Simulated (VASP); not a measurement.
# LiSi3N2 (R-3m) in VASP: a series of runs

The runs below take LiSi3N2 through single point, with PBE.

Everything below comes from runs of VASP 6.6.1. Logs are shortened: lines on timing, memory, paths and dates and some standing lists are left out, and cuts for length are marked.

## (1) The cell of the first run

It takes space group R-3m (No. 166, trigonal). The conventional cell has a = 4.702 Å, b = 4.702 Å, c = 15.203 Å, α = 90.00°, β = 90.00°, γ = 120.00°. Within 3.9 Å of Li (site symmetry -3m) lie 6 Si at 2.87 Å and 8 N at 2.99 to 3.83 Å. Si (site symmetry 2/m) has 2 N at 1.87 Å and 4 Si at 2.35 Å within 2.5 Å. N (site symmetry 3m) has 3 Si at 1.87 Å within 2.5 Å.

The cell was generated, and may not be a known phase.

## (2) Single point, PBE, collinear spin, ferromagnetic start

The input, INCAR:

```
  PREC = Accurate
  ENCUT = 520
  EDIFF = 1E-6
  ISMEAR = 0
  SIGMA = 0.1
  LREAL = False
  LASPH = True
  NELM = 150
  ALGO = Fast
  ISIF = 2
  LWAVE = False
  LCHARG = False
  ISPIN = 2
  MAGMOM = 0 0 0 0 1 1
  LORBIT = 11
  GGA = PE
  NBANDS = 26
```

The input, KPOINTS:

```
Automatic mesh
0
Gamma
  6 6 6
```

The input, POSCAR:

```
LiSi3N2
1.0
    2.3511827481      1.3574559925      5.0676060589
   -2.3511827481      1.3574559925      5.0676060589
    0.0000000000     -2.7149119851      5.0676060589
Li Si N
1 3 2
Direct
    0.0000000000      0.0000000000      0.0000000000
    0.0000000000      0.5000000000      0.0000000000
    0.5000000000      0.0000000000      0.0000000000
    0.0000000000      0.0000000000      0.5000000000
    0.7483128148      0.7483128148      0.7483128148
    0.2516871852      0.2516871852      0.2516871852
```

Potentials or basis: VASP PAW PBE potentials, release 64 (Li_sv, Si, N).

On the command line:

```sh
> cat potpaw_PBE.64/Li_sv/POTCAR potpaw_PBE.64/Si/POTCAR potpaw_PBE.64/N/POTCAR > POTCAR
> mpirun -np 1 vasp_std > vasp.out
```

OUTCAR:

```text
PREC = Accurate
   ENCUT = 520
   EDIFF = 1E-6
   ISMEAR = 0
   LREAL = False
   LASPH = True
   NELM = 150
   ISIF = 2
   ISPIN = 2
   LORBIT = 11
   GGA = PE

 ion  position               nearest neighbor table
   1  0.000  0.000  0.000-   2 2.87   3 2.87   2 2.87   3 2.87   4 2.87   4 2.87
   2  0.000  0.500  0.000-   5 1.87   6 1.87   3 2.35   3 2.35   4 2.35   4 2.35   1 2.87   1 2.87

   3  0.500  0.000  0.000-   5 1.87   6 1.87   2 2.35   2 2.35   4 2.35   4 2.35   1 2.87   1 2.87

   4  0.000  0.000  0.500-   5 1.87   6 1.87   2 2.35   3 2.35   2 2.35   3 2.35   1 2.87   1 2.87

   5  0.748  0.748  0.748-   4 1.87   3 1.87   2 1.87
   6  0.252  0.252  0.252-   4 1.87   3 1.87   2 1.87

  LATTYP: Found a trigonal (rhomboedric) cell.
 ALAT       =     5.7490328104
 COS(alpha) =     0.6654868507

  Lattice vectors:

 A1 = (   2.3511827481,   1.3574559925,   5.0676060589)
 A2 = (  -2.3511827481,   1.3574559925,   5.0676060589)
 A3 = (   0.0000000000,  -2.7149119851,   5.0676060589)

Analysis of symmetry for initial positions (statically):
=====================================================================
 Subroutine PRICEL returns:
 Original cell was already a primitive cell.

 Routine SETGRP: Setting up the symmetry group for a
 trigonal (rhombohedral) supercell.

 Subroutine GETGRP returns: Found 12 space group operations
 (whereof 12 operations were pure point group operations)
 out of a pool of 12 trial point group operations.

The static configuration has the point symmetry D_3d.

Analysis of symmetry for dynamics (positions and initial velocities):
=====================================================================
 Subroutine PRICEL returns:
 Original cell was already a primitive cell.

 Routine SETGRP: Setting up the symmetry group for a
 trigonal (rhombohedral) supercell.

 Subroutine GETGRP returns: Found 12 space group operations
 (whereof 12 operations were pure point group operations)
 out of a pool of 12 trial point group operations.

The dynamic configuration has the point symmetry D_3d.

Analysis of structural, dynamic, and magnetic symmetry:
=====================================================================
 Subroutine PRICEL returns:
 Original cell was already a primitive cell.

 Routine SETGRP: Setting up the symmetry group for a
 trigonal (rhombohedral) supercell.

 Subroutine GETGRP returns: Found 12 space group operations
 (whereof 12 operations were pure point group operations)
 out of a pool of 12 trial point group operations.

The overall configuration has the point symmetry D_3d.

 Subroutine INISYM returns: Found 12 space group operations
 (whereof 12 operations are pure point group operations),
 and found     1 'primitive' translations

----------------------------------------------------------------------------------------

                                     Primitive cell

  volume of cell :      97.0435

  direct lattice vectors                    reciprocal lattice vectors
     2.351182748  1.357455993  5.067606059     0.212658927  0.122778689  0.065777278
    -2.351182748  1.357455993  5.067606059    -0.212658927  0.122778689  0.065777278
     0.000000000 -2.714911985  5.067606059     0.000000000 -0.245557377  0.065777278

  length of vectors
     5.749032810  5.749032810  5.749032810     0.254214626  0.254214626  0.254214626

  position of ions in fractional coordinates (direct lattice)
     0.000000000  0.000000000  0.000000000
     0.000000000  0.500000000  1.000000000
     0.500000000  0.000000000  1.000000000
     0.000000000  0.000000000  0.500000000
     0.748312815  0.748312815  0.748312815
     0.251687185  0.251687185  0.251687185

  ion indices of the primitive-cell ions
   primitive index   ion index
                 1           1
                 2           2
                 3           3
                 4           4
                 5           5
                 6           6

----------------------------------------------------------------------------------------

 KPOINTS: Automatic mesh

Automatic generation of k-mesh.
 Grid dimensions read from file:
 generate k-points for:    6    6    6

 Generating k-lattice:

  Cartesian coordinates                     Fractional coordinates (reciprocal lattice)
     0.035443154  0.020463115  0.010962880     0.166666667  0.000000000 -0.000000000
    -0.035443154  0.020463115  0.010962880     0.000000000  0.166666667 -0.000000000
     0.000000000 -0.040926230  0.010962880    -0.000000000 -0.000000000  0.166666667

  Length of vectors
     0.042369104  0.042369104  0.042369104

  Shift w.r.t. Gamma in fractional coordinates (k-lattice)
     0.000000000  0.000000000  0.000000000

 Subroutine IBZKPT returns following result:
 ===========================================

 Found     32 irreducible k-points:

 Following reciprocal coordinates:
            Coordinates               Weight
  0.000000  0.000000  0.000000      1.000000
  0.166667  0.000000  0.000000      6.000000
  0.333333  0.000000  0.000000      6.000000
  0.500000  0.000000  0.000000      3.000000
  0.166667  0.166667  0.000000      6.000000
  0.333333  0.166667  0.000000     12.000000
[... 16 lines left out ...]
  0.500000  0.500000  0.166667      6.000000
 -0.333333  0.500000  0.166667     12.000000
 [... further k-points ...]
   k-points           NKPTS =     32   k-points in BZ     NKDIM =     32   number of bands    NBANDS=     26
   number of dos      NEDOS =    301   number of ions     NIONS =      6
   total plane-waves  NPLWV = 110592
   dimension x,y,z NGX =    48 NGY =   48 NGZ =   48
   dimension x,y,z NGXF=    96 NGYF=   96 NGZF=   96
   ions per type =               1   3   2
   NGX,Y,Z   is equivalent  to a cutoff of  13.88, 13.88, 13.88 a.u.
   NGXF,Y,Z  is equivalent  to a cutoff of  27.76, 27.76, 27.76 a.u.
 SYSTEM =  unknown system
   PREC   = accura    normal or accurate (medium, high low for compatibility)
   ISTART =      0    job   : 0-new  1-cont  2-samecut
   ICHARG =      2    charge: 1-file 2-atom 10-const
   ISPIN  =      2    spin polarized calculation?
   LNONCOLLINEAR =      F non collinear calculations
   LSORBIT =      F    spin-orbit coupling
   LASPH  =      T    aspherical Exc in radial PAW
   ENCUT  =  520.0 eV  38.22 Ry    6.18 a.u.  10.69 10.69 10.69*2*pi/ulx,y,z
   NELM   =    150;   NELMIN=  2; NELMDL= -5     # of ELM steps
   EDIFF  = 0.1E-05   stopping-criterion for ELM
   LREAL  =      F    real-space projection
   EDIFFG = 0.1E-04   stopping-criterion for IOM
   NSW    =      0    number of steps for IOM
   IBRION =     -1    ionic relax: 0-MD 1-quasi-New 2-CG
   NFREE  =      0    steps in history (QN), initial steepest desc. (CG)
   ISIF   =      2    stress and relaxation
   ISYM   =      2    0-nonsym 1-usesym 2-fastsym
   POTIM  = 0.5000    time-step for ionic-motion
   TEBEG  =    0.0;   TEEND  =   0.0 temperature during run
   PSTRESS=    0.0 pullay stress
   NELECT =      25.0000    total number of electrons
   NUPDOWN=      -1.0000    fix difference up-down
   EMIN   =  10.00;   EMAX   =-10.00  energy-range for DOS
   EFERMI =   0.00;   METHOD = LEGACY
   ISMEAR =     0;   SIGMA  =   0.10  broadening in eV -4-tet -1-fermi 0-gaus
   EFERMI_NEDOS =   21; number of points for ismear=-14 and -15
   IALGO  =     68    algorithm
   IMIX   =      4    mixing-type and parameters
     AMIX     =   0.40;   BMIX     =  1.00
     AMIX_MAG =   1.60;   BMIX_MAG =  1.00
  volume/ion in A,a.u.               =      16.17       109.15
  Fermi-wavevector in a.u.,A,eV,Ry     =   1.041676  1.968483 14.763537  1.085089
  Thomas-Fermi vector in A             =   2.176308
   LORBIT       =     11    0 simple, 1 ext, 2 COOP (PROOUT), +10 PAW based schemes
   GGA     = PE    functional components
   LHFCALC =     F    Hartree Fock is set to
   AEXX    =    0.0000 exact exchange contribution
   IVDW    =     0    specifies the selected vdW correction
   LEPSILON=     F    determine dielectric tensor
   LRPA    =     F    only Hartree local field effects (RPA)
 spin polarized calculation
 RMM-DIIS sequential band-by-band and
 Gauss-broadening in eV      SIGMA  =   0.10
  energy-cutoff  :      520.00
  volume of cell :       97.04
 maximum number of plane-waves:      2627
 NGX is ok and might be reduce to    48

 number of electron      25.0000002 magnetization       0.0000003

 number of electron      25.0000002 magnetization      -0.0000161

 Free energy of the ion-electron system (eV)
  ---------------------------------------------------
  ext. energy  EPLUGINS =         0.00000000
  ---------------------------------------------------
  free energy    TOTEN  =       -31.40803650 eV

  energy without entropy =      -31.39177974  energy(sigma->0) =      -31.39990812

 E-fermi :   3.9557     XC(G=0):  -8.8244

 val. band max:        3.9073523797   @ k =   0.3333   0.0000   0.0000
 cond. band min:       3.9598453299   @ k =  -0.3333   0.3333   0.0000
 fundamental gap:      0.0524929502
 Fermi energy:         3.9557450956

 spin component 1

 k-point     1 :       0.0000    0.0000    0.0000
  band No.  band energies     occupation
      1     -42.5954      1.00000
      2     -13.2248      1.00000
      3     -11.7631      1.00000
      4      -3.8602      1.00000
      5      -2.4704      1.00000
      6      -2.4704      1.00000
[... 16 lines left out ...]
     23      14.2777      0.00000
     24      14.3321      0.00000

 k-point     2 :       0.1667    0.0000    0.0000
  band No.  band energies     occupation
      1     -42.5953      1.00000
      2     -13.1297      1.00000
      3     -11.8384      1.00000
      4      -3.9694      1.00000
      5      -3.3451      1.00000
      6      -2.7147      1.00000
[... 16 lines left out ...]
     23      12.9294      0.00000
     24      13.8277      0.00000
[... 565 lines left out ...]
     23      12.7172      0.00000
     24      13.4498      0.00000

 k-point    24 :      -0.3333    0.5000    0.1667
  band No.  band energies     occupation
      1     -42.5953      1.00000
      2     -12.6794      1.00000
      3     -12.2199      1.00000
      4      -4.4943      1.00000
      5      -4.2182      1.00000
      6      -3.5677      1.00000
[... 16 lines left out ...]
     23      12.5999      0.00000
     24      13.2584      0.00000

 [... further k-points ...]

 spin component 2

 k-point     1 :       0.0000    0.0000    0.0000
  band No.  band energies     occupation
      1     -42.5953      1.00000
      2     -13.2248      1.00000
      3     -11.7631      1.00000
      4      -3.8602      1.00000
      5      -2.4704      1.00000
      6      -2.4704      1.00000
[... 16 lines left out ...]
     23      14.2688      0.00000
     24      14.3326      0.00000

 k-point     2 :       0.1667    0.0000    0.0000
  band No.  band energies     occupation
      1     -42.5953      1.00000
      2     -13.1297      1.00000
      3     -11.8384      1.00000
      4      -3.9694      1.00000
      5      -3.3451      1.00000
      6      -2.7147      1.00000
[... 16 lines left out ...]
     23      12.9294      0.00000
     24      13.8277      0.00000
[... 565 lines left out ...]
     23      12.7172      0.00000
     24      13.4483      0.00000

 k-point    24 :      -0.3333    0.5000    0.1667
  band No.  band energies     occupation
      1     -42.5953      1.00000
      2     -12.6794      1.00000
      3     -12.2199      1.00000
      4      -4.4943      1.00000
      5      -4.2182      1.00000
      6      -3.5677      1.00000
[... 16 lines left out ...]
     23      12.5991      0.00000
     24      13.2584      0.00000

 [... further k-points ...]

 [bands above 24 left out]

------------------------ aborting loop because EDIFF is reached ----------------------------------------

  FORCE on cell =-STRESS in cart. coord.  units (eV):
  Direction    XX          YY          ZZ          XY          YZ          ZX
  --------------------------------------------------------------------------------------
  -------------------------------------------------------------------------------------
  Total       -0.0748920     -0.0748920      0.0838682      0.0000000     -0.0000000      0.0000000
  in kB       -1.2364593     -1.2364593      1.3846548      0.0000000     -0.0000000      0.0000000
  external PRESSURE =      -0.3627546 kB  Pullay stress =       0.0000000 kB

 VOLUME and BASIS-vectors are now :
 -----------------------------------------------------------------------------
  energy-cutoff  :      520.00
  volume of cell :       97.04
      direct lattice vectors                 reciprocal lattice vectors
     2.351182748  1.357455993  5.067606059     0.212658927  0.122778689  0.065777278
    -2.351182748  1.357455993  5.067606059    -0.212658927  0.122778689  0.065777278
     0.000000000 -2.714911985  5.067606059     0.000000000 -0.245557377  0.065777278

 POSITION                                       TOTAL-FORCE (eV/Angst)
 -----------------------------------------------------------------------------------
      0.00000      0.00000      0.00000         0.000000     -0.000000      0.000000
     -1.17559      0.67873      2.53380         0.000000      0.000000     -0.000000
      1.17559      0.67873      2.53380        -0.000000     -0.000000      0.000000
      0.00000     -1.35746      2.53380         0.000000     -0.000000      0.000000
      0.00000     -0.00000     11.37646         0.000000      0.000000     -0.029859
      0.00000     -0.00000      3.82635         0.000000     -0.000000      0.029859
 -----------------------------------------------------------------------------------
    total drift:                                0.000000      0.000000     -0.000000

  FREE ENERGIE OF THE ION-ELECTRON SYSTEM (eV)
  ---------------------------------------------------
  free  energy   TOTEN  =       -31.4080364953 eV

  energy  without entropy=      -31.3917797371  energy(sigma->0) =      -31.39990812

 total charge

# of ion       s       p       d       tot
------------------------------------------
    1        2.007   0.032   0.000   2.038
    2        0.692   0.928   0.000   1.620
    3        0.692   0.928   0.000   1.620
    4        0.692   0.928   0.000   1.620
    5        1.297   2.378   0.000   3.674
    6        1.297   2.378   0.000   3.674
--------------------------------------------------
tot          6.676   7.572   0.000  14.248

 magnetization (x)

# of ion       s       p       d       tot
------------------------------------------
    1        0.000   0.000   0.000   0.000
    2       -0.000  -0.000   0.000  -0.000
    3       -0.000  -0.000   0.000  -0.000
    4       -0.000  -0.000   0.000  -0.000
    5       -0.000  -0.000   0.000  -0.000
    6       -0.000  -0.000   0.000  -0.000
--------------------------------------------------
tot          0.000  -0.000   0.000  -0.000
```

It took 20 min on 1 thread of Oxide Virtual Turin-like, shared host; peak memory 0.42 GiB.

What came out:

```yaml
Free_energy: -31.4080 eV
Largest_force: 0.030 eV/Å
Net_moment: 0.00 μB per cell
Valence_electrons_inside_the_program's_atomic_spheres: Li 2.04; Si 1.62; N 3.67
```

Forces in eV/Å, atoms in the order of the input:
```
Li   0.000  0.000  0.000
Si   0.000  0.000  0.000
Si   0.000  0.000  0.000
Si   0.000  0.000  0.000
N    0.000  0.000 -0.030
N    0.000  0.000  0.030
```

Levels at points of the mesh, in eV from the Fermi level:
Spin up:
```tsv
k point	band 11	band 12	band 13	band 14	band 15	band 16
(0.00, 0.00, 0.00)	-1.62	-1.33	-1.33	1.52	1.52	2.99
(0.50, 0.00, 0.00)	-0.77	-0.18	0.86	1.06	1.52	3.79
(0.50, 0.50, 0.00)	-1.46	-0.17	0.81	1.01	1.90	3.65
(0.50, 0.50, 0.50)	-1.42	-1.07	-1.07	1.81	1.81	2.88
```
Spin down:
```csv
k point,band 10,band 11,band 12,band 13,band 14,band 15,band 16,band 17
"(0.00, 0.00, 0.00)",-2.97,-1.62,-1.33,-1.33,1.52,1.52,2.99,5.93
"(0.50, 0.00, 0.00)",-1.97,-0.77,-0.18,0.86,1.06,1.52,3.79,4.99
"(0.50, 0.50, 0.00)",-2.04,-1.46,-0.17,0.81,1.01,1.90,3.65,4.84
"(0.50, 0.50, 0.50)",-1.80,-1.42,-1.07,-1.07,1.81,1.81,2.88,3.79
```

Caveat: the cutoff is under 1.25 times the usual one of these potentials, so pressure, stress and relaxed cells hold a basis-set (Pulay) error.

## (3) Single point, PBE

The input, INCAR:

```
SYSTEM = LiSi3N2
PREC = Accurate
ENCUT = 520
EDIFF = 1E-6
ISMEAR = 0
SIGMA = 0.1
LREAL = .False.
LASPH = .True.
NELM = 60
ALGO = Fast
ISIF = 2
LWAVE = .False.
LCHARG = .False.
GGA = PE
NBANDS = 22
```

The input, KPOINTS:

```
regular mesh
0
Gamma
  12 12 12
  0 0 0
```

The input, POSCAR:

```
LiSi3N2
1.0
    2.3495911461      1.3565370807      5.0832399490
   -2.3495911461      1.3565370807      5.0832399490
    0.0000000000     -2.7130741614      5.0832399490
Li Si N
1 3 2
Direct
    0.0000000000      0.0000000000      0.0000000000
    0.0000000000      0.5000000000      0.0000000000
    0.5000000000      0.0000000000      0.0000000000
    0.0000000000      0.0000000000      0.5000000000
    0.7484921874      0.7484921874      0.7484921874
    0.2515078126      0.2515078126      0.2515078126
```

Potentials or basis: VASP PAW PBE potentials, release 64 (Li_sv, Si, N).

On the command line:

```sh
> cat potpaw_PBE.64/Li_sv/POTCAR potpaw_PBE.64/Si/POTCAR potpaw_PBE.64/N/POTCAR > POTCAR
> mpirun -np 1 vasp_std > vasp.out
```

Wall time 43 min (1 thread of Oxide Virtual Turin-like, shared host); peak memory 0.52 GiB.

It converged, with:

| Item | Value |
| --- | --- |
| Free energy | -31.4161 eV |
| Largest force | 0.036 eV/Å |
| Band gap on the k mesh | zero (an odd number of electrons rules out a gap without spin polarisation) |

Forces in eV/Å, atoms in the order of the input:
```
Li   0.000  0.000  0.000
Si   0.000  0.000  0.000
Si   0.000  0.000  0.000
Si   0.000  0.000  0.000
N    0.000  0.000 -0.036
N    0.000  0.000  0.036
```

Levels at points of the mesh, in eV from the Fermi level:
```csv
k point,band 9,band 10,band 11,band 12,band 13,band 14,band 15,band 16,band 17,band 18
"(0.00, 0.00, 0.00)",-5.03,-3.01,-1.67,-1.38,-1.38,1.47,1.47,2.93,5.86,6.70
"(0.50, 0.00, 0.00)",-4.61,-2.03,-0.82,-0.22,0.81,1.01,1.47,3.74,4.95,5.26
"(0.50, 0.50, 0.00)",-4.19,-2.10,-1.51,-0.22,0.76,0.96,1.84,3.61,4.80,5.73
"(0.50, 0.50, 0.50)",-5.14,-1.86,-1.48,-1.13,-1.13,1.76,1.76,2.82,3.72,6.00
```

Caveat: the cutoff is under 1.25 times the usual one of these potentials, so pressure, stress and relaxed cells hold a basis-set (Pulay) error; an odd number of electrons without spin polarisation forces a metal; a magnetic or distorted state may lie lower.

The gap in the log of VASP goes by the Fermi energy; the results here count the filled bands.